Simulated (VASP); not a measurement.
CuPd, 2 atoms in the cell. It takes space group Pm-3m (No. 221, cubic). Conventional cell: a = 2.988 Å, b = 2.988 Å, c = 2.988 Å, α = 90.00°, β = 90.00°, γ = 90.00°. Within 3.4 Å of Cu (site symmetry m-3m) lie 8 Pd at 2.59 Å and 6 Cu at 2.99 Å. Within 3.4 Å of Pd (site symmetry m-3m) lie 8 Cu at 2.59 Å and 6 Pd at 2.99 Å. 

```yaml
Program: VASP 6.6.1
Task: single point
Functional: LDA
Potentials_or_basis: VASP PAW LDA potentials, release 64 (Cu, Pd)
Cutoff: 600 eV
k_mesh: 6 × 6 × 6
Occupations: gaussian, width 0.1 eV
Spin: no spin polarisation
Dipole_correction: no
Further_INCAR_settings: ALGO = Normal; EDIFF = 1e-06; NBANDS = 18
```

Potentials or basis: VASP PAW LDA potentials, release 64 (Cu, Pd).

The run is started by

```bash
$ cat potpaw_LDA.64/Cu/POTCAR potpaw_LDA.64/Pd/POTCAR > POTCAR
$ mpirun -np 1 vasp_std > vasp.out
```

Hardware: 1 thread of AMD EPYC (Zen 3), with other jobs on the host.

Problem. How long does it take, and how much memory?

Solution. It took 10 s on 1 thread of AMD EPYC (Zen 3), on a shared host, peak memory 0.1 GiB. Counts: scf iterations 14, k points 20.
